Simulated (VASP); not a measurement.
# AlGaAs2 (P-4m2) in VASP: notebook

AlGaAs2 is run at these levels: PBE; tasks: single point, relaxation of cell and atoms.

Everything below comes from runs of VASP 6.6.1. Logs are shortened: lines on timing, memory, paths and dates and some standing lists are left out, and cuts for length are marked.

## 1. The cell of the first run

The structure is tetragonal, space group P-4m2 (No. 115). The conventional cell has a = 4.059 Å, b = 4.059 Å, c = 5.731 Å, α = 90.00°, β = 90.00°, γ = 90.00°. Al (site symmetry -4m2) has 4 As at 2.48 Å within 3.3 Å. Within 3.3 Å of Ga (site symmetry -4m2) lie 4 As at 2.49 Å. As (site symmetry 2mm) has 2 Al at 2.48 Å and 2 Ga at 2.49 Å within 3.3 Å.

## 2. Single point, PBE

Contents of INCAR:

```
PREC     = Accurate       # precision mode
ENCUT    = 500            # plane-wave cutoff, eV
EDIFF    = 1E-6           # SCF threshold, eV
ISMEAR   = 0              # smearing method
SIGMA    = 0.01           # smearing width, eV
LREAL    = F              # projectors in reciprocal space
LASPH    = T              # aspherical terms in the spheres
NELM     = 120            # most SCF steps
ALGO     = Normal         # electronic algorithm
ISIF     = 2              # what is computed and relaxed
LWAVE    = F              # write WAVECAR
LCHARG   = F              # write CHGCAR
GGA      = PE             # functional
NBANDS   = 21             # bands
GGA_COMPAT= F
```

Contents of KPOINTS:

```
regular mesh
0
Gamma
  8 8 6
```

Contents of POSCAR:

```
AlGaAs2
1.0
    4.0591659071      0.0000000000      0.0000000000
    0.0000000000      4.0591659071      0.0000000000
    0.0000000000      0.0000000000      5.7309194153
Al Ga As
1 1 2
Direct
    0.5000000000      0.5000000000      0.5000000000
    0.0000000000      0.0000000000      0.0000000000
    0.5000000000      0.0000000000      0.2515819295
    0.0000000000      0.5000000000      0.7484180705
```

Potentials or basis: VASP PAW PBE potentials, release 64 (Al, Ga_d, As).

The run is started by

```console
cat potpaw_PBE.64/Al/POTCAR potpaw_PBE.64/Ga_d/POTCAR potpaw_PBE.64/As/POTCAR > POTCAR
mpirun -np 1 vasp_std > vasp.out
```

OUTCAR:

```text
PREC = Accurate
   ENCUT = 500
   EDIFF = 1E-6
   ISMEAR = 0
   LREAL = F
   LASPH = T
   NELM = 120
   ISIF = 2
   GGA = PE

 ion  position               nearest neighbor table
   1  0.500  0.500  0.500-   3 2.48   4 2.48   3 2.48   4 2.48
   2  0.000  0.000  0.000-   3 2.49   4 2.49   4 2.49   3 2.49
   3  0.500  0.000  0.252-   1 2.48   1 2.48   2 2.49   2 2.49
   4  0.000  0.500  0.748-   1 2.48   1 2.48   2 2.49   2 2.49

  LATTYP: Found a simple tetragonal cell.
 ALAT       =     4.0591659071
 C/A-ratio  =     1.4118465582

  Lattice vectors:

 A1 = (   4.0591659071,   0.0000000000,   0.0000000000)
 A2 = (   0.0000000000,   4.0591659071,   0.0000000000)
 A3 = (   0.0000000000,   0.0000000000,   5.7309194153)

Analysis of symmetry for initial positions (statically):
=====================================================================
 Subroutine PRICEL returns:
 Original cell was already a primitive cell.

 Routine SETGRP: Setting up the symmetry group for a
 simple tetragonal supercell.

 Subroutine GETGRP returns: Found  8 space group operations
 (whereof  8 operations were pure point group operations)
 out of a pool of 16 trial point group operations.

The static configuration has the point symmetry D_2d.

Analysis of symmetry for dynamics (positions and initial velocities):
=====================================================================
 Subroutine PRICEL returns:
 Original cell was already a primitive cell.

 Routine SETGRP: Setting up the symmetry group for a
 simple tetragonal supercell.

 Subroutine GETGRP returns: Found  8 space group operations
 (whereof  8 operations were pure point group operations)
 out of a pool of 16 trial point group operations.

The dynamic configuration has the point symmetry D_2d.

 Subroutine INISYM returns: Found  8 space group operations
 (whereof  8 operations are pure point group operations),
 and found     1 'primitive' translations

----------------------------------------------------------------------------------------

                                     Primitive cell

  volume of cell :      94.4274

  direct lattice vectors                    reciprocal lattice vectors
[... 80 lines left out ...]
   NGXF,Y,Z  is equivalent  to a cutoff of  24.57, 24.57, 24.37 a.u.
 SYSTEM =  unknown system
   PREC   = accura    normal or accurate (medium, high low for compatibility)
   ISTART =      0    job   : 0-new  1-cont  2-samecut
   ICHARG =      2    charge: 1-file 2-atom 10-const
   ISPIN  =      1    spin polarized calculation?
   LNONCOLLINEAR =      F non collinear calculations
   LSORBIT =      F    spin-orbit coupling
   LASPH  =      T    aspherical Exc in radial PAW
   ENCUT  =  500.0 eV  36.75 Ry    6.06 a.u.   7.40  7.40 10.45*2*pi/ulx,y,z
   NELM   =    120;   NELMIN=  2; NELMDL= -5     # of ELM steps
   EDIFF  = 0.1E-05   stopping-criterion for ELM
   LREAL  =      F    real-space projection
   EDIFFG = 0.1E-04   stopping-criterion for IOM
   NSW    =      0    number of steps for IOM
   IBRION =     -1    ionic relax: 0-MD 1-quasi-New 2-CG
   NFREE  =      0    steps in history (QN), initial steepest desc. (CG)
   ISIF   =      2    stress and relaxation
   ISYM   =      2    0-nonsym 1-usesym 2-fastsym
   POTIM  = 0.5000    time-step for ionic-motion
   TEBEG  =    0.0;   TEEND  =   0.0 temperature during run
   PSTRESS=    0.0 pullay stress
   NELECT =      26.0000    total number of electrons
   NUPDOWN=      -1.0000    fix difference up-down
   EMIN   =  10.00;   EMAX   =-10.00  energy-range for DOS
   EFERMI =   0.00;   METHOD = LEGACY
   ISMEAR =     0;   SIGMA  =   0.01  broadening in eV -4-tet -1-fermi 0-gaus
   EFERMI_NEDOS =   21; number of points for ismear=-14 and -15
   IALGO  =     38    algorithm
   IMIX   =      4    mixing-type and parameters
     AMIX     =   0.40;   BMIX     =  1.00
     AMIX_MAG =   1.60;   BMIX_MAG =  1.00
  volume/ion in A,a.u.               =      23.61       159.31
  Fermi-wavevector in a.u.,A,eV,Ry     =   1.065042  2.012637 15.433279  1.134314
  Thomas-Fermi vector in A             =   2.200580
   LORBIT       =      0    0 simple, 1 ext, 2 COOP (PROOUT), +10 PAW based schemes
   GGA     = PE    functional components
   LHFCALC =     F    Hartree Fock is set to
   AEXX    =    0.0000 exact exchange contribution
   IVDW    =     0    specifies the selected vdW correction
   LEPSILON=     F    determine dielectric tensor
   LRPA    =     F    only Hartree local field effects (RPA)
 non-spin polarized calculation
 Gauss-broadening in eV      SIGMA  =   0.01
  energy-cutoff  :      500.00
  volume of cell :       94.43
 maximum number of plane-waves:      2432
 NGX is ok and might be reduce to    30
   NGX = 15   NGY = 15   NGZ = 21

 number of electron      26.0000027 magnetization

 Free energy of the ion-electron system (eV)
  ---------------------------------------------------
  ext. energy  EPLUGINS =         0.00000000
  ---------------------------------------------------
  free energy    TOTEN  =       -17.64885886 eV

  energy without entropy =      -17.64885886  energy(sigma->0) =      -17.64885886

 E-fermi :   3.6017     XC(G=0):  -9.1392

 val. band max:        3.5330731797   @ k =   0.0000   0.0000   0.0000
 cond. band min:       4.3974969244   @ k =   0.0000   0.0000   0.0000
 fundamental gap:      0.8644237448
 Fermi energy:         3.6016889620

 k-point     1 :       0.0000    0.0000    0.0000
  band No.  band energies     occupation
      1     -11.0599      2.00000
      2     -10.9945      2.00000
      3     -10.9945      2.00000
      4     -10.9579      2.00000
      5     -10.9413      2.00000
      6      -8.4964      2.00000
[... 565 lines left out ...]
     20       9.9369      0.00000
     21      10.2824      0.00000

 [... further k-points ...]
[... 5 lines left out ...]
  --------------------------------------------------------------------------------------
  -------------------------------------------------------------------------------------
  Total        0.0923875      0.0923875      0.0916204      0.0000000      0.0000000      0.0000000
  in kB        1.5675660      1.5675660      1.5545514      0.0000000      0.0000000      0.0000000
  external PRESSURE =       1.5632278 kB  Pullay stress =       0.0000000 kB

 VOLUME and BASIS-vectors are now :
 -----------------------------------------------------------------------------
  energy-cutoff  :      500.00
  volume of cell :       94.43
      direct lattice vectors                 reciprocal lattice vectors
     4.059165907  0.000000000  0.000000000     0.246356030  0.000000000  0.000000000
     0.000000000  4.059165907  0.000000000     0.000000000  0.246356030  0.000000000
     0.000000000  0.000000000  5.730919415     0.000000000  0.000000000  0.174492071

 POSITION                                       TOTAL-FORCE (eV/Angst)
 -----------------------------------------------------------------------------------
      2.02958      2.02958      2.86546         0.000000     -0.000000      0.000000
      0.00000      0.00000      0.00000        -0.000000      0.000000      0.000000
      2.02958      0.00000      1.44180         0.000000      0.000000      0.003121
      0.00000      2.02958      4.28912         0.000000      0.000000     -0.003121
 -----------------------------------------------------------------------------------
    total drift:                                0.000000     -0.000000      0.000000

  FREE ENERGIE OF THE ION-ELECTRON SYSTEM (eV)
  ---------------------------------------------------
  free  energy   TOTEN  =       -17.6488588645 eV

  energy  without entropy=      -17.6488588645  energy(sigma->0) =      -17.64885886
```

OSZICAR:

```text
N       E                     dE             d eps       ncg     rms          rms(c)
DAV:   1     0.139676079508E+03    0.13968E+03   -0.11365E+04  2599   0.132E+03
DAV:   2    -0.232942182302E+01   -0.14201E+03   -0.13540E+03  2797   0.318E+02
DAV:   3    -0.175544574027E+02   -0.15225E+02   -0.15030E+02  3014   0.841E+01
DAV:   4    -0.180100162720E+02   -0.45556E+00   -0.45476E+00  3108   0.153E+01
DAV:   5    -0.180197482355E+02   -0.97320E-02   -0.97300E-02  3047   0.210E+00    0.418E+00
DAV:   6    -0.176916254919E+02    0.32812E+00   -0.50079E-01  4001   0.865E+00    0.249E+00
DAV:   7    -0.176463622965E+02    0.45263E-01   -0.23837E-01  3066   0.236E+00    0.776E-01
DAV:   8    -0.176476410676E+02   -0.12788E-02   -0.20988E-02  2912   0.154E+00    0.186E-01
DAV:   9    -0.176486116381E+02   -0.97057E-03   -0.24743E-03  2963   0.522E-01    0.872E-02
DAV:  10    -0.176487232116E+02   -0.11157E-03   -0.20870E-04  3743   0.109E-01    0.452E-02
DAV:  11    -0.176488560077E+02   -0.13280E-03   -0.18058E-04  2760   0.809E-02    0.549E-03
DAV:  12    -0.176488576269E+02   -0.16192E-05   -0.46387E-06  3363   0.177E-02    0.373E-03
DAV:  13    -0.176488587176E+02   -0.10906E-05   -0.27080E-06  2681   0.894E-03    0.150E-03
DAV:  14    -0.176488588645E+02   -0.14698E-06   -0.90756E-08  1700   0.280E-03
   1 F= -.17648859E+02 E0= -.17648859E+02  d E =-.104953E-24
```

Wall time 2.5 min (1 thread of Intel Xeon 8259CL, shared host); peak memory 0.26 GiB.

What came out:

| Item | Value |
| --- | --- |
| Free energy | -17.6489 eV |
| Pressure | 0.2 GPa |
| Largest force | 0.003 eV/Å |
| Band gap on the k mesh | 0.86 eV |

Forces in eV/Å, atoms in the order of the input:
```
Al   0.000  0.000  0.000
Ga   0.000  0.000  0.000
As   0.000  0.000  0.003
As   0.000  0.000 -0.003
```

A k mesh can miss the band edges.

## 3. Single point, PBE

Contents of INCAR:

```
SYSTEM = AlGaAs2
ALGO     = Normal         ! electronic algorithm
EDIFF    = 1E-6           ! SCF threshold, eV
ENCUT    = 500            ! plane-wave cutoff, eV
GGA      = PE             ! functional
GGA_COMPAT= .FALSE.      
ISIF     = 2              ! what is computed and relaxed
ISMEAR   = 0              ! smearing method
LASPH    = .TRUE.         ! aspherical terms in the spheres
LCHARG   = .TRUE.         ! write CHGCAR
LELF     = .TRUE.         ! ELF
LREAL    = .FALSE.        ! projectors in reciprocal space
LVHAR    = .TRUE.       
LWAVE    = .FALSE.        ! write WAVECAR
NBANDS   = 21             ! bands
NELM     = 120            ! most SCF steps
PREC     = Accurate       ! precision mode
SIGMA    = 0.02           ! smearing width, eV
```

Contents of KPOINTS:

```
k-points
0
G
  8 8 6
  0 0 0
```

Contents of POSCAR:

```
AlGaAs2
1.0
    4.0583972000      0.0000000000      0.0000000000
    0.0000000000      4.0583972000      0.0000000000
    0.0000000000      0.0000000000      5.7334923000
Al Ga As
1 1 2
Direct
    0.5000000000      0.5000000000      0.5000000000
    0.0000000000      0.0000000000      0.0000000000
    0.5000000000      0.0000000000      0.2517070000
    0.0000000000      0.5000000000      0.7482930000
```

Potentials or basis: VASP PAW PBE potentials, release 64 (Al, Ga_d, As).

The run is started by

```console
cat potpaw_PBE.64/Al/POTCAR potpaw_PBE.64/Ga_d/POTCAR potpaw_PBE.64/As/POTCAR > POTCAR
mpirun -np 1 vasp_std > vasp.out
```

Wall time 2.6 min (1 thread of Intel Xeon 8259CL, shared host); peak memory 0.26 GiB.

Results (log left out):

```yaml
Free_energy: -17.6489 eV
Pressure: 0.2 GPa
Largest_force: 0.006 eV/Å
Band_gap_on_the_k_mesh: 0.86 eV
```

Forces on the atoms (eV/Å):
```
Al   0.000  0.000  0.000
Ga   0.000  0.000  0.000
As   0.000  0.000 -0.006
As   0.000  0.000  0.006
```

Levels at points of the mesh, in eV from the valence-band top:
| k point | band 9 | band 10 | band 11 | band 12 | band 13 | band 14 | band 15 | band 16 | band 17 | band 18 |
| --- | --- | --- | --- | --- | --- | --- | --- | --- | --- | --- |
| (0.00, 0.00, 0.00) | -2.31 | -2.31 | -0.04 | 0.00 | 0.00 | 0.86 | 1.58 | 2.11 | 3.97 | 3.97 |
| (0.50, 0.00, 0.00) | -4.59 | -2.97 | -2.94 | -1.05 | -0.96 | 2.84 | 3.11 | 5.49 | 5.62 | 5.65 |
| (0.50, 0.50, 0.00) | -5.47 | -2.30 | -2.30 | -2.30 | -2.29 | 1.49 | 1.52 | 1.52 | 2.47 | 9.82 |
| (0.00, 0.00, 0.50) | -3.19 | -1.53 | -1.53 | -1.34 | -1.34 | 2.04 | 2.48 | 3.40 | 3.47 | 6.32 |
| (0.50, 0.00, 0.50) | -5.60 | -1.00 | -0.97 | -0.89 | -0.87 | 0.97 | 1.92 | 4.47 | 4.49 | 4.74 |
| (0.50, 0.50, 0.50) | -5.22 | -3.25 | -3.10 | -2.91 | -2.91 | 4.48 | 4.48 | 4.60 | 5.28 | 5.46 |

A k mesh can miss the band edges.

## 4. Relaxation of cell and atoms, PBE

Contents of INCAR:

```
  ALGO = Normal
  EDIFF = 1E-7
  EDIFFG = -0.001
  ENCUT = 500
  GGA = PE
  GGA_COMPAT = False
  IBRION = 2
  ISIF = 3
  ISMEAR = 0
  LASPH = True
  LCHARG = False
  LREAL = False
  LWAVE = False
  NELM = 120
  NELMIN = 4
  NSW = 80
  PREC = Accurate
  SIGMA = 0.01
```

Contents of KPOINTS:

```
k-points
0
Gamma
  8 8 6
```

POSCAR is that of step 3.

The run is started by

```console
cat potpaw_PBE.64/Al/POTCAR potpaw_PBE.64/Ga_d/POTCAR potpaw_PBE.64/As/POTCAR > POTCAR
mpirun -np 1 vasp_std > vasp.out
```

Run time: 5.9 min. Hardware: 1 thread of Intel Xeon 8259CL, shared host; peak memory 0.27 GiB.

It converged, with:

| Property | Result |
| --- | --- |
| Free energy | -17.6490 eV |
| Relaxed volume | 23.66 Å³/atom |
| Relaxed cell | a = 4.062 Å, b = 4.062 Å, c = 5.736 Å, α = 90.00°, β = 90.00°, γ = 90.00° |
| Space group after relaxing (to 0.1 Å) | P-4m2 (No. 115) |
| Energy gained by relaxing | 0.0 meV/atom |
| Ionic steps | 5 |
| Pressure after relaxing | 0.0 GPa |
| Band gap on the k mesh | 0.85 eV |

Step by step:
| step | energy change (eV) | largest force (eV/Å) | pressure (GPa) | volume (Å³) |
| --- | --- | --- | --- | --- |
| 1 | 0.0000 | 0.0058 | 0.15 | 94.43 |
| 2 | -0.0001 | 0.0011 | -0.06 | 94.74 |
| 3 | -0.0001 | 0.0024 | 0.00 | 94.65 |
| 4 | -0.0001 | 0.0010 | 0.00 | 94.65 |
| 5 | -0.0001 | 0.0005 | 0.01 | 94.65 |

Final structure:
```yaml
crystal:
  lattice:
    - [4.06230, 0.00000, 0.00000]
    - [0.00000, 4.06230, 0.00000]
    - [0.00000, 0.00000, 5.73563]
  atoms:
    - { symbol: Al, position: [0.50000, 0.50000, 0.50000] }
    - { symbol: Ga, position: [0.00000, 0.00000, 0.00000] }
    - { symbol: As, position: [0.50000, 0.00000, 0.25163] }
    - { symbol: As, position: [0.00000, 0.50000, 0.74837] }
```

Levels at points of the mesh, in eV from the valence-band top:
```
           k point  band 10  band 11  band 12  band 13  band 14  band 15  band 16  band 17
(0.00, 0.00, 0.00)    -2.30    -0.04     0.00     0.00     0.85     1.58     2.11     3.97
(0.50, 0.00, 0.00)    -2.96    -2.93    -1.05    -0.96     2.83     3.11     5.49     5.62
(0.50, 0.50, 0.00)    -2.30    -2.29    -2.29    -2.28     1.50     1.53     1.53     2.47
(0.00, 0.00, 0.50)    -1.52    -1.52    -1.34    -1.34     2.04     2.48     3.40     3.47
(0.50, 0.00, 0.50)    -1.00    -0.97    -0.88    -0.87     0.97     1.91     4.47     4.49
(0.50, 0.50, 0.50)    -3.24    -3.09    -2.90    -2.90     4.48     4.48     4.59     5.27
```

## 5. Relaxation of cell and atoms, PBE

Contents of INCAR:

```
PREC = Accurate ; ENCUT = 600
EDIFF = 1E-7 ; ISMEAR = 0
SIGMA = 0.02 ; LREAL = False
LASPH = True ; NELM = 80
ALGO = Normal ; ISIF = 3
LWAVE = False ; LCHARG = False
GGA = PE ; IBRION = 2
NSW = 100 ; EDIFFG = -0.01
```

Contents of KPOINTS:

```
Automatic mesh
0
Gamma
  8 8 6
```

POSCAR is that of step 4.

The run is started by

```console
cat potpaw_PBE.64/Al/POTCAR potpaw_PBE.64/Ga_d/POTCAR potpaw_PBE.64/As/POTCAR > POTCAR
mpirun -np 1 vasp_std > vasp.out
```

It took 70 s on 1 thread of Intel Xeon 6975P-C (Granite Rapids), shared host; peak memory 0.31 GiB.

The run converged. Its results:

```
Free energy                           : -17.6490 eV
Relaxed volume                        : 23.66 Å³/atom
Relaxed cell                          : a = 4.062 Å, b = 4.062 Å, c = 5.737 Å, α = 90.00°, β = 90.00°, γ = 90.00°
Space group after relaxing (to 0.1 Å) : P-4m2 (No. 115)
Energy gained by relaxing             : 0.0 meV/atom
Ionic steps                           : 3
Pressure after relaxing               : 0.0 GPa
Band gap on the k mesh                : 0.85 eV
```

Forces in eV/Å, atoms in the order of the input:
```
Al   0.000  0.000  0.000
Ga   0.000  0.000  0.000
As   0.000  0.000 -0.002
As   0.000  0.000  0.002
```

Step by step:
```csv
step,energy change (eV),largest force (eV/Å),pressure (GPa),volume (Å³)
1,0.0000,0.0058,0.15,94.43
2,-0.0001,0.0011,-0.06,94.73
3,-0.0001,0.0025,0.00,94.65
```

Final structure:
```
Al Ga As
1.0
     4.06174    0.00000    0.00000
     0.00000    4.06174    0.00000
     0.00000    0.00000    5.73709
Al Ga As
1 1 2
Direct
  0.50000 0.50000 0.50000
  0.00000 0.00000 0.00000
  0.50000 0.00000 0.25167
  0.00000 0.50000 0.74833
```

Levels at points of the mesh, in eV from the valence-band top:
```tsv
k point	band 11	band 12	band 13	band 14	band 15	band 16
(0.00, 0.00, 0.00)	-0.04	0.00	0.00	0.85	1.59	2.11
(0.50, 0.00, 0.00)	-2.93	-1.05	-0.96	2.83	3.11	5.49
(0.50, 0.50, 0.00)	-2.29	-2.29	-2.28	1.49	1.53	1.53
(0.00, 0.00, 0.50)	-1.52	-1.34	-1.34	2.04	2.48	3.40
(0.50, 0.00, 0.50)	-0.97	-0.89	-0.87	0.97	1.91	4.47
(0.50, 0.50, 0.50)	-3.09	-2.90	-2.90	4.48	4.48	4.59
```

A k mesh can miss the band edges.

## 6. The runs side by side

| task | cell | cutoff (eV) | smearing | gap on the mesh (eV) | pressure (GPa) | relaxed volume (Å³/atom) |
| --- | --- | --- | --- | --- | --- | --- |
| single point | a = 4.059, b = 4.059, c = 5.731 Å, 4 atoms | 500 | gaussian 0.01 eV | 0.86 | 0.2 | - |
| single point | a = 4.058, b = 4.058, c = 5.733 Å, 4 atoms | 500 | gaussian 0.02 eV | 0.86 | 0.2 | - |
| relaxation of cell and atoms | relaxed from a = 4.058, b = 4.058, c = 5.733 Å, 4 atoms | 500 | gaussian 0.01 eV | 0.85 | 0.0 | 23.66 |
| relaxation of cell and atoms | relaxed from a = 4.058, b = 4.058, c = 5.733 Å, 4 atoms | 600 | gaussian 0.02 eV | 0.85 | 0.0 | 23.66 |

Alike in all rows: level PBE; potentials or basis VASP PAW PBE potentials, release 64 (Al, Ga_d, As); no spin polarisation; k mesh 8 × 8 × 6.

Total energies depend on the potentials used, so only differences within one code and one set of settings carry meaning.
